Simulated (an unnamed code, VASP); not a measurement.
# TaMnN2 in VASP and in the unnamed code

Contents of INCAR:

```
SYSTEM = TaMnN2
  PREC = Accurate
  ENCUT = 700
  EDIFF = 1E-6
  ISMEAR = 0
  SIGMA = 0.1
  LREAL = .False.
  LASPH = .True.
  NELM = 200
  ALGO = Normal
  ISIF = 2
  LWAVE = .False.
  LCHARG = .False.
  ISPIN = 2
  MAGMOM = 0 4 0 0
  LORBIT = 11
  LMAXMIX = 4
  GGA = PE
  NBANDS = 31
  GGA_COMPAT = .False.
```

Contents of KPOINTS:

```
regular mesh
0
Gamma
  6 6 4
  0 0 0
```

File POSCAR:

```
TaMnN2
1.0
    3.3073259700      0.0000000000      0.0000000000
    0.0000000000      3.3073259700      0.0000000000
    0.0000000000      0.0000000000      4.7833304200
Ta Mn N
1 1 2
Direct
    0.0000000000      0.0000000000      0.5000000000
    0.5000000000      0.5000000000      0.0000000000
    0.5000000000      0.0000000000      0.2764209500
    0.0000000000      0.5000000000      0.7235790500
```

Input for the unnamed code:

```yaml
crystal:
  lattice:
    - [3.30732597, 0.0, 0.0]
    - [0.0, 3.30732597, 0.0]
    - [0.0, 0.0, 4.78333042]
  atoms:
    - { symbol: Ta, position: [0.0, 0.0, 0.5] }
    - { symbol: Mn, position: [0.5, 0.5, 0.0], spin: 4.0 }
    - { symbol: "N", position: [0.5, 0.0, 0.27642095] }
    - { symbol: "N", position: [0.0, 0.5, 0.72357905] }
basis:
  ecutwfc: 420
kpoints:
  mp_grid: { grid: [6, 6, 4] }
hamiltonian:
  xc: pbe
scf:
  occupations: { method: gaussian, width: 0.1 }
  lower_state_search: "off"
output:
  forces: true
  stress: true
  eigenvalues: true
  populations: true
magnetization:
  spin_polarized: true
```

Change from the starting cell: species swapped into the ZnCdS2 type (P-4m2, No. 115).

Alike in both runs: task single point; functional PBE; k mesh 6 × 6 × 4; occupations gaussian, width 0.1 eV; collinear spin.

|  | VASP | unnamed code |
| --- | --- | --- |
| version | VASP 6.6.1 | unnamed code |
| potentials or method | VASP PAW PBE potentials, release 64 (Ta_sv_GW, Mn_sv, N) | scalar-relativistic, plane waves, PAW |
| plane-wave cutoff (eV) | 700 | 420 |
| valence electrons in the cell | 38 | 38 |

|  | VASP | unnamed code | unnamed code less VASP |
| --- | --- | --- | --- |
| gap on the k mesh at the Fermi level (eV) | none | none | - |
| pressure (GPa) | 1.3 | 1.5 | +0.23 |
| traceless stress, the component that is largest in VASP (GPa) | -2.71 | -2.65 | +0.062 |
| rms of the force components (eV/Å) | 0.439 | 0.418 | -0.0210 |
| net moment per atom (μB) | 0.99 | 0.99 | 0.000 |
| size of the moment on the site where the two differ most (μB) | 3.62 | 3.45 | -0.170 |

Site moments also hang on the region over which each program counts them. Atom by atom the forces differ by 0.021 eV/Å (rms over components). A gap of «none» marks a metal or a gap that the smearing closes.

Spin-orbit coupling is off throughout.

Time and hardware:

|  | VASP | unnamed code |
| --- | --- | --- |
| wall time | not given | 16 s |
| run on | 1 core | 1 thread |
| processor | Intel Xeon 6975P-C (Granite Rapids) | Intel Xeon at 2.7 GHz |
| launch command | `mpirun -np 1 vasp_std > vasp.out` | `dft run input.yaml --threads 1 --pin off --max-ram 2560MiB --backend cpu --events-out ev --progress --plain --runs-dir out` |

Each run was timed once on a host shared with other jobs, which can slow it. A run may also have computed things that aren't shown. The unnamed code was a development build. These times show the scale of the cost.
